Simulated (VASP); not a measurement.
# GaN (Cmc2_1) in VASP: single point with r2SCAN

Aim: the single point of GaN with r2SCAN.

All numbers are computed with VASP 6.6.1; they aren't measurements. Logs are shortened: lines on timing, memory, paths and dates and some standing lists are left out, and cuts for length are marked.

## (1) The cell of the first run

The structure is orthorhombic, space group Cmc2_1 (No. 36). Conventional cell: a = 3.183 Å, b = 5.539 Å, c = 5.094 Å, α = 90.00°, β = 90.00°, γ = 90.00°. Ga (site symmetry m) has 4 N at 1.94 Å within 2.6 Å. Within 2.6 Å of N (site symmetry m) lie 4 Ga at 1.94 Å.

## (2) Single point, r2SCAN

Input file POSCAR:

```
GaN
1.0
    0.0000000000      0.0000000000      5.0938480000
    3.1827460000      0.0000000000      0.0000000000
    0.0000000000      5.5394130000      0.0000000000
Ga N
4 4
Direct
    0.4978720000      0.5000000000      0.1601970000
    0.4978720000      0.0000000000      0.6601970000
    0.9978720000      0.0000000000      0.3271700000
    0.9978720000      0.5000000000      0.8271700000
    0.3781280000      0.0000000000      0.3274950000
    0.3781280000      0.5000000000      0.8274950000
    0.8781280000      0.5000000000      0.1598720000
    0.8781280000      0.0000000000      0.6598720000
```

Input file INCAR.step1:

```
SYSTEM = GaN
  ALGO = Normal
  EDIFF = 1E-5
  ENCUT = 580
  GGA = PE
  GGA_COMPAT = .FALSE.
  ISMEAR = -1
  LASPH = .TRUE.
  LCHARG = .FALSE.
  LREAL = .FALSE.
  LWAVE = .TRUE.
  NBANDS = 46
  NELM = 120
  PREC = Accurate
  SIGMA = 0.05
```

Input file INCAR.step2:

```
SYSTEM = GaN
  ALGO = Normal
  EDIFF = 1E-6
  ENCUT = 580
  GGA_COMPAT = .FALSE.
  ISIF = 2
  ISMEAR = -1
  ISTART = 1
  LASPH = .TRUE.
  LCHARG = .FALSE.
  LMIXTAU = .TRUE.
  LREAL = .FALSE.
  LWAVE = .FALSE.
  METAGGA = R2SCAN
  NBANDS = 46
  NELM = 120
  PREC = Accurate
  SIGMA = 0.05
```

Input file KPOINTS:

```
k-points
0
G
  3 4 2
  0 0 0
```

Potentials or basis: VASP PAW PBE potentials, release 64 (Ga_d, N).

The run is started by

```
> cat potpaw_PBE.64/Ga_d/POTCAR potpaw_PBE.64/N/POTCAR > POTCAR
> cp INCAR.step1 INCAR
> mpirun -np 1 vasp_std > vasp.out
> cp INCAR.step2 INCAR
> mpirun -np 1 vasp_std > vasp.out
```

OUTCAR:

```text
SYSTEM = GaN
   EDIFF = 1E-6
   ENCUT = 580
   ISIF = 2
   ISMEAR = -1
   ISTART = 1
   LASPH = .TRUE.
   LREAL = .FALSE.
   METAGGA = R2SCAN
   NELM = 120
   PREC = Accurate

 ion  position               nearest neighbor table
   1  0.498  0.500  0.160-   7 1.94   5 1.94   5 1.94   6 1.94
   2  0.498  0.000  0.660-   8 1.94   6 1.94   6 1.94   5 1.94
   3  0.998  0.000  0.327-   5 1.94   7 1.94   7 1.94   8 1.94
   4  0.998  0.500  0.827-   6 1.94   8 1.94   8 1.94   7 1.94
   5  0.378  0.000  0.327-   3 1.94   1 1.94   1 1.94   2 1.94
   6  0.378  0.500  0.827-   4 1.94   2 1.94   2 1.94   1 1.94
   7  0.878  0.500  0.160-   1 1.94   3 1.94   3 1.94   4 1.94
   8  0.878  0.000  0.660-   2 1.94   4 1.94   4 1.94   3 1.94

  LATTYP: Found a simple orthorhombic cell.
 ALAT       =     3.1827460000
 B/A-ratio  =     1.6004569639
 C/A-ratio  =     1.7404508560

  Lattice vectors:

 A1 = (  -3.1827460000,   0.0000000000,   0.0000000000)
 A2 = (   0.0000000000,   0.0000000000,   5.0938480000)
 A3 = (   0.0000000000,   5.5394130000,   0.0000000000)

Analysis of symmetry for initial positions (statically):
=====================================================================
 Subroutine PRICEL returns following result:

  LATTYP: Found a base centered orthorhombic cell.
 ALAT       =     3.1827460000
 B/A-ratio  =     1.7404508560
 C/A-ratio  =     1.6004569639

  Lattice vectors:

 A1 = (  -1.5913730000,   2.7697065000,   0.0000000000)
 A2 = (  -1.5913730000,  -2.7697065000,   0.0000000000)
 A3 = (   0.0000000000,   0.0000000000,   5.0938480000)

   2 primitive cells build up your supercell.

 Routine SETGRP: Setting up the symmetry group for a
 simple orthorhombic supercell.

 Subroutine GETGRP returns: Found  4 space group operations
 (whereof  2 operations were pure point group operations)
 out of a pool of  8 trial point group operations.

The static configuration has the point symmetry C_1h.
 The point group associated with its full space group is C_2v.

Analysis of symmetry for dynamics (positions and initial velocities):
=====================================================================
 Subroutine PRICEL returns following result:

  LATTYP: Found a base centered orthorhombic cell.
 ALAT       =     3.1827460000
 B/A-ratio  =     1.7404508560
 C/A-ratio  =     1.6004569639

  Lattice vectors:

 A1 = (  -1.5913730000,   2.7697065000,   0.0000000000)
 A2 = (  -1.5913730000,  -2.7697065000,   0.0000000000)
 A3 = (   0.0000000000,   0.0000000000,   5.0938480000)

   2 primitive cells build up your supercell.

 Routine SETGRP: Setting up the symmetry group for a
 simple orthorhombic supercell.

 Subroutine GETGRP returns: Found  4 space group operations
 (whereof  2 operations were pure point group operations)
 out of a pool of  8 trial point group operations.

The dynamic configuration has the point symmetry C_1h.
 The point group associated with its full space group is C_2v.

 Subroutine INISYM returns: Found  4 space group operations
 (whereof  2 operations are pure point group operations),
 and found     2 'primitive' translations

----------------------------------------------------------------------------------------

                                     Primitive cell

  volume of cell :      44.9037

  direct lattice vectors                    reciprocal lattice vectors
    -1.591373000  2.769706500  0.000000000    -0.314194095  0.180524543  0.000000000
    -1.591373000 -2.769706500  0.000000000    -0.314194095 -0.180524543  0.000000000
     0.000000000  0.000000000  5.093848000     0.000000000  0.000000000  0.196315241

  length of vectors
     3.194329683  3.194329683  5.093848000     0.362363133  0.362363133  0.196315241

  position of ions in fractional coordinates (direct lattice)
     0.660197000  0.339803000  0.497872000
     0.327170000  0.672830000  0.997872000
     0.327495000  0.672505000  0.378128000
     0.659872000  0.340128000  0.878128000

  ion indices of the primitive-cell ions
   primitive index   ion index
                 1           1
                 2           4
                 3           6
                 4           7

----------------------------------------------------------------------------------------

 KPOINTS: k-points

Automatic generation of k-mesh.
 Grid dimensions read from file:
 generate k-points for:    3    4    2

 Generating k-lattice:

  Cartesian coordinates                     Fractional coordinates (reciprocal lattice)
     0.000000000  0.000000000  0.065438414     0.333333333  0.000000000  0.000000000
     0.078548524  0.000000000  0.000000000     0.000000000  0.250000000  0.000000000
     0.000000000  0.090262271  0.000000000     0.000000000  0.000000000  0.500000000

  Length of vectors
     0.065438414  0.078548524  0.090262271

  Shift w.r.t. Gamma in fractional coordinates (k-lattice)
     0.000000000  0.000000000  0.000000000

 Subroutine IBZKPT returns following result:
 ===========================================

 Found     12 irreducible k-points:

 Following reciprocal coordinates:
            Coordinates               Weight
  0.000000  0.000000  0.000000      1.000000
  0.333333  0.000000  0.000000      2.000000
  0.000000  0.250000  0.000000      2.000000
  0.333333  0.250000  0.000000      4.000000
  0.000000  0.500000  0.000000      1.000000
  0.333333  0.500000  0.000000      2.000000
  0.000000  0.000000  0.500000      1.000000
  0.333333  0.000000  0.500000      2.000000
  0.000000  0.250000  0.500000      2.000000
  0.333333  0.250000  0.500000      4.000000
  0.000000  0.500000  0.500000      1.000000
  0.333333  0.500000  0.500000      2.000000
   k-points           NKPTS =     12   k-points in BZ     NKDIM =     12   number of bands    NBANDS=     46
   number of dos      NEDOS =    301   number of ions     NIONS =      8
   total plane-waves  NPLWV =  53760
   dimension x,y,z NGX =    40 NGY =   28 NGZ =   48
   dimension x,y,z NGXF=    80 NGYF=   56 NGZF=   96
   ions per type =               4   4
   NGX,Y,Z   is equivalent  to a cutoff of  13.05, 14.63, 14.41 a.u.
   NGXF,Y,Z  is equivalent  to a cutoff of  26.11, 29.25, 28.81 a.u.
 SYSTEM =  GaN
   PREC   = accura    normal or accurate (medium, high low for compatibility)
   ISTART =      1    job   : 0-new  1-cont  2-samecut
   ICHARG =      0    charge: 1-file 2-atom 10-const
   ISPIN  =      1    spin polarized calculation?
   LNONCOLLINEAR =      F non collinear calculations
   LSORBIT =      F    spin-orbit coupling
   LASPH  =      T    aspherical Exc in radial PAW
   ENCUT  =  580.0 eV  42.63 Ry    6.53 a.u.  10.00  6.25 10.88*2*pi/ulx,y,z
   NELM   =    120;   NELMIN=  2; NELMDL=  0     # of ELM steps
   EDIFF  = 0.1E-05   stopping-criterion for ELM
   LREAL  =      F    real-space projection
   EDIFFG = 0.1E-04   stopping-criterion for IOM
   NSW    =      0    number of steps for IOM
   IBRION =     -1    ionic relax: 0-MD 1-quasi-New 2-CG
   NFREE  =      0    steps in history (QN), initial steepest desc. (CG)
   ISIF   =      2    stress and relaxation
   ISYM   =      2    0-nonsym 1-usesym 2-fastsym
   POTIM  = 0.5000    time-step for ionic-motion
   TEBEG  =    0.0;   TEEND  =   0.0 temperature during run
   PSTRESS=    0.0 pullay stress
   NELECT =      72.0000    total number of electrons
   NUPDOWN=      -1.0000    fix difference up-down
   EMIN   =  10.00;   EMAX   =-10.00  energy-range for DOS
   EFERMI =   0.00;   METHOD = LEGACY
   ISMEAR =    -1;   SIGMA  =   0.05  broadening in eV -4-tet -1-fermi 0-gaus
   EFERMI_NEDOS =   21; number of points for ismear=-14 and -15
   IALGO  =     38    algorithm
   IMIX   =      4    mixing-type and parameters
     AMIX     =   0.40;   BMIX     =  1.00
     AMIX_MAG =   1.60;   BMIX_MAG =  1.00
  volume/ion in A,a.u.               =      11.23        75.76
  Fermi-wavevector in a.u.,A,eV,Ry     =   1.520834  2.873959 31.469398  2.312935
  Thomas-Fermi vector in A             =   2.629631
   LORBIT       =      0    0 simple, 1 ext, 2 COOP (PROOUT), +10 PAW based schemes
   METAGGA = R2SCAN    functional components
   LHFCALC =     F    Hartree Fock is set to
   AEXX    =    0.0000 exact exchange contribution
   IVDW    =     0    specifies the selected vdW correction
   LEPSILON=     F    determine dielectric tensor
   LRPA    =     F    only Hartree local field effects (RPA)
 non-spin polarized calculation
  energy-cutoff  :      580.00
  volume of cell :       89.81
 maximum number of plane-waves:      2866
   NGX = 21   NGY = 13   NGZ = 21

 number of electron      72.0000030 magnetization

 Free energy of the ion-electron system (eV)
  ---------------------------------------------------
  ext. energy  EPLUGINS =         0.00000000
  ---------------------------------------------------
  free energy    TOTEN  =       -87.53803380 eV

  energy without entropy =      -87.53803380  energy(sigma->0) =      -87.53803380

 E-fermi :   6.4175     XC(G=0): -12.7359

 val. band max:        5.2957001091   @ k =   0.0000   0.0000   0.0000
 cond. band min:       7.7095936395   @ k =   0.0000   0.0000   0.0000
 fundamental gap:      2.4138935304
 Fermi energy:         6.4175344024

 k-point     1 :       0.0000    0.0000    0.0000
  band No.  band energies     occupation
      1     -11.6727      2.00000
      2     -10.6528      2.00000
      3     -10.6149      2.00000
      4     -10.4189      2.00000
      5      -8.5894      2.00000
      6      -8.5798      2.00000
[... 38 lines left out ...]
     45      15.7650      0.00000
     46      16.6227      0.00000

 k-point     2 :       0.3333    0.0000    0.0000
  band No.  band energies     occupation
      1     -11.3524      2.00000
      2     -10.8011      2.00000
      3     -10.5492      2.00000
      4     -10.4314      2.00000
      5      -8.5704      2.00000
      6      -8.5670      2.00000
[... 482 lines left out ...]
 k-point    12 :       0.3333    0.5000    0.5000
  band No.  band energies     occupation
      1     -10.5472      2.00000
      2     -10.5472      2.00000
      3     -10.4303      2.00000
      4     -10.4303      2.00000
      5      -8.5305      2.00000
      6      -8.5305      2.00000
[... 38 lines left out ...]
     45      16.3272      0.00000
     46      16.4095      0.00000

------------------------ aborting loop because EDIFF is reached ----------------------------------------

  FORCE on cell =-STRESS in cart. coord.  units (eV):
  Direction    XX          YY          ZZ          XY          YZ          ZX
  --------------------------------------------------------------------------------------
  -------------------------------------------------------------------------------------
  Total        1.3783549      0.5191404      4.1084878      0.0000000      0.0000000      0.0000000
  in kB       24.5900801      9.2615500     73.2961021      0.0000000      0.0000000      0.0000000
  external PRESSURE =      35.7159107 kB  Pullay stress =       0.0000000 kB

 VOLUME and BASIS-vectors are now :
 -----------------------------------------------------------------------------
  energy-cutoff  :      580.00
  volume of cell :       89.81
      direct lattice vectors                 reciprocal lattice vectors
     0.000000000  0.000000000  5.093848000     0.000000000  0.000000000  0.196315241
     3.182746000  0.000000000  0.000000000     0.314194095  0.000000000  0.000000000
     0.000000000  5.539413000  0.000000000     0.000000000  0.180524543  0.000000000

 POSITION                                       TOTAL-FORCE (eV/Angst)
 -----------------------------------------------------------------------------------
      1.59137      0.88740      2.53608        -0.000000     -0.011093     -0.000931
      0.00000      3.65710      2.53608         0.000000     -0.011093     -0.000931
      0.00000      1.81233      5.08301         0.000000      0.011093     -0.000931
      1.59137      4.58204      5.08301        -0.000000      0.011093     -0.000931
      0.00000      1.81413      1.92613         0.000000      0.003523      0.000931
      1.59137      4.58384      1.92613         0.000000      0.003523      0.000931
      1.59137      0.88560      4.47305         0.000000     -0.003523      0.000931
      0.00000      3.65530      4.47305         0.000000     -0.003523      0.000931
 -----------------------------------------------------------------------------------
    total drift:                               -0.000000      0.001257      0.054860

  FREE ENERGIE OF THE ION-ELECTRON SYSTEM (eV)
  ---------------------------------------------------
  free  energy   TOTEN  =       -87.5380337982 eV

  energy  without entropy=      -87.5380337982  energy(sigma->0) =      -87.53803380
```

It took 5.5 min on 1 thread of Intel Xeon 8481C, shared host; peak memory 0.25 GiB.

Results:

| Item | Value |
| --- | --- |
| Free energy | -87.5380 eV |
| Pressure | 3.6 GPa |
| Largest force | 0.011 eV/Å |
| Band gap on the k mesh | 2.41 eV |

Forces on the atoms (eV/Å):
```
Ga   0.000 -0.011 -0.001
Ga   0.000 -0.011 -0.001
Ga   0.000  0.011 -0.001
Ga   0.000  0.011 -0.001
N    0.000  0.004  0.001
N    0.000  0.004  0.001
N    0.000 -0.004  0.001
N    0.000 -0.004  0.001
```

Levels at points of the mesh, in eV from the valence-band top:
| k point | band 32 | band 33 | band 34 | band 35 | band 36 | band 37 | band 38 | band 39 | band 40 | band 41 |
| --- | --- | --- | --- | --- | --- | --- | --- | --- | --- | --- |
| (0.00, 0.00, 0.00) | -1.20 | -1.08 | -0.09 | -0.07 | 0.00 | 2.41 | 4.63 | 5.48 | 6.22 | 6.70 |
| (0.00, 0.50, 0.00) | -4.16 | -2.22 | -2.22 | -2.01 | -2.01 | 6.31 | 6.31 | 7.40 | 7.40 | 8.30 |
| (0.00, 0.00, 0.50) | -2.19 | -0.74 | -0.74 | -0.57 | -0.57 | 4.87 | 4.87 | 6.40 | 6.40 | 8.06 |
| (0.00, 0.50, 0.50) | -3.04 | -2.28 | -2.28 | -1.12 | -1.12 | 5.39 | 5.39 | 6.15 | 6.15 | 6.69 |

Caveat: the k points lie up to 0.57 Å⁻¹ apart; the PAW data sets were made with another functional, which shifts forces and pressure a little.
